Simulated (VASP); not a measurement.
Ta2H5:

```
Ta H
1.0
    -2.51534    2.51534    2.71018
     2.51534   -2.51534    2.71018
     2.51534    2.51534   -2.71018
Ta H
2 5
Direct
  0.98284 0.48284 0.50000
  0.51716 0.01716 0.50000
  0.18964 0.18964 0.37929
  0.81036 0.81036 0.62071
  0.81036 0.18964 0.00000
  0.18964 0.81036 0.00000
  0.00000 0.00000 0.00000
```

The cell was generated, and may not be a known phase.

- Program: VASP 6.6.1
- Task: relaxation of cell and atoms
- Functional: PBE
- Potentials or basis: VASP PAW PBE potentials, release 64 (Ta_pv, H)
- Cutoff: 600 eV
- k mesh: 10 × 10 × 10
- Occupations: gaussian, width 0.1 eV
- Spin: no spin polarisation

At the start: pressure 0.5 GPa; volume 9.80 Å³/atom.

Where does the relaxation end?

Over 14 steps the energy falls by 2.2 meV/atom and the volume is 9.71 Å³/atom (-0.9 %); space group I-4m2 (No. 119, to 0.1 Å) before, I4/mmm (No. 139, to 0.1 Å).

The path:
```csv
step,energy change (eV),largest force (eV/Å),pressure (GPa),volume (Å³)
1,0.0000,0.1394,0.47,68.59
2,-0.0022,0.1057,-0.07,68.87
3,-0.0029,0.0696,-0.69,69.20
4,-0.0047,0.0646,-0.65,69.08
5,-0.0092,0.0480,-0.46,68.71
6,-0.0137,0.0327,0.29,67.99
7,-0.0140,0.0221,-0.08,68.17
8,-0.0142,0.0258,0.04,68.11
9,-0.0144,0.0218,-0.04,68.15
10,-0.0147,0.0104,-0.28,68.25
11,-0.0148,0.0094,-0.26,68.21
12,-0.0150,0.0061,-0.08,68.07
13,-0.0148,0.0084,0.25,67.80
14,-0.0151,0.0057,0.01,67.99
```

Final structure:
```
Ta H
1.0
    -2.52212    2.52212    2.67221
     2.52212   -2.52212    2.67221
     2.52212    2.52212   -2.67221
Ta H
2 5
Direct
  0.99940 0.49940 0.50000
  0.50060 0.00060 0.50000
  0.18969 0.18969 0.37939
  0.81031 0.81031 0.62061
  0.81031 0.18969 0.00000
  0.18969 0.81031 0.00000
  0.00000 0.00000 0.00000
```

Caveat: an odd number of electrons without spin polarisation forces a metal; a magnetic or distorted state may lie lower.

Time and hardware: the PBE cell relaxation behind this (7 atoms in its input) took 8.4 min of wall time on one MPI rank of Intel Xeon Platinum 8488C (Sapphire Rapids). Launch command: `mpirun -np 1 vasp_std > vasp.out`. The host was shared, so the time is rough.
